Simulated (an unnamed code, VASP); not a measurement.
**MgIn2N2 in VASP and in the unnamed code**

```
CELL_PARAMETERS angstrom
1.61691 0.93352 7.52732
-1.61691 0.93352 7.52732
0.00000 -1.86705 7.52732
ATOMIC_POSITIONS crystal
Mg 0.00000 0.00000 0.00000
In 0.43969 0.43969 0.43969
In 0.56031 0.56031 0.56031
N 0.27750 0.27750 0.27750
N 0.72250 0.72250 0.72250
```

Change from the starting cell: hydrostatic strain -2.2%.

Alike in both runs: task single point; functional r2SCAN; k mesh 10 × 10 × 10; no spin polarisation.

|  | VASP | unnamed code |
| --- | --- | --- |
| version | VASP 6.6.1 | unnamed code |
| potentials or method | VASP PAW PBE potentials, release 64 (Mg, In_d, N) | plane waves, PAW |
| plane-wave cutoff (eV) | 520 | 500 |
| occupations | gaussian, width 0.01 eV | fixed |
| valence electrons in the cell | 38 | 46 |

The unnamed code gave:

| Property | Result |
| --- | --- |
| gap on the k mesh at the Fermi level (eV) | 0.91 |
| pressure (GPa) | 8.7 |
| traceless stress, the component that is largest in VASP (GPa) | 0.20 |
| rms of the force components (eV/Å) | 0.002 |

Question: Estimate VASP's values.

Answer: gap on the k mesh at the Fermi level (eV): 0.93; pressure (GPa): 8.8; traceless stress, the component that is largest in VASP (GPa): 0.03; rms of the force components (eV/Å): 0.028.

VASP's potentials were made for PBE, not for r2SCAN. Atom by atom the forces differ by 0.026 eV/Å (rms over components). VASP's potentials hold 38 valence electrons a cell and the unnamed code's 46, so a difference there can come from the potentials and not from the codes.

Cost of the runs:

- unnamed code: 20 s of wall time on 4 threads of an Intel Xeon at 2.5 GHz (Skylake/Cascade Lake), started by `dft run input.yaml --threads 4 --pin off --max-ram 4608MiB --backend cpu --events-out ev --progress --plain --runs-dir out`.

Each time is that of a single run on a shared host, so it is rough. A run may also have computed things that aren't shown. The unnamed code was a development build. These times show the scale of the cost.
